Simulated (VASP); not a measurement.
Set up this calculation in VASP 6.6.1, as the native input.

```
Task                   : single point
Functional             : PBE
Potentials or basis    : VASP PAW PBE potentials, release 64 (Bi_d, H)
Cutoff                 : 500 eV
k mesh                 : 6 × 6 × 6
Occupations            : gaussian, width 0.1 eV
Spin                   : no spin polarisation
Dipole correction      : no
Further INCAR settings : ALGO = Normal; EDIFF = 1e-06; NBANDS = 15
```

The structure of BiH lies in POSCAR:

```
BiH
1.0
   -1.7398512417      1.7398512417      2.8813261480
    1.7398512417     -1.7398512417      2.8813261480
    1.7398512417      1.7398512417     -2.8813261480
Bi H
1 1
Direct
    0.0000000000      0.0000000000      0.0000000000
    0.5000000000      0.5000000000      0.0000000000
```

The cell was generated, and may not be a known phase.

The input as run:

INCAR

```
SYSTEM = BiH
PREC     = Accurate       ! precision mode
ENCUT    = 500            ! plane-wave cutoff, eV
EDIFF    = 1E-6           ! SCF threshold, eV
ISMEAR   = 0              ! smearing method
SIGMA    = 0.1            ! smearing width, eV
LREAL    = .FALSE.        ! projectors in reciprocal space
LASPH    = .TRUE.         ! aspherical terms in the spheres
NELM     = 120            ! most SCF steps
ALGO     = Normal         ! electronic algorithm
ISIF     = 2              ! what is computed and relaxed
LWAVE    = .FALSE.        ! write WAVECAR
LCHARG   = .FALSE.        ! write CHGCAR
GGA      = PE             ! functional
NBANDS   = 15             ! bands
GGA_COMPAT= .FALSE.
```

KPOINTS

```
Automatic mesh
0
G
  6 6 6
  0 0 0
```

Potentials or basis: VASP PAW PBE potentials, release 64 (Bi_d, H).

Launch:

```bash
$ cat potpaw_PBE.64/Bi_d/POTCAR potpaw_PBE.64/H/POTCAR > POTCAR
$ mpirun -np 1 vasp_std > vasp.out
```

It gave:

- Pressure: -0.1 GPa
- Band gap on the k mesh: zero (bands 8 and 9 overlap by 5.92 eV)

Caveat: spin-orbit coupling is left out, which moves the levels of the heavy elements.

It took 18 s on 1 thread of Intel Xeon 8481C, with other jobs on the host, peak memory 0.16 GiB.
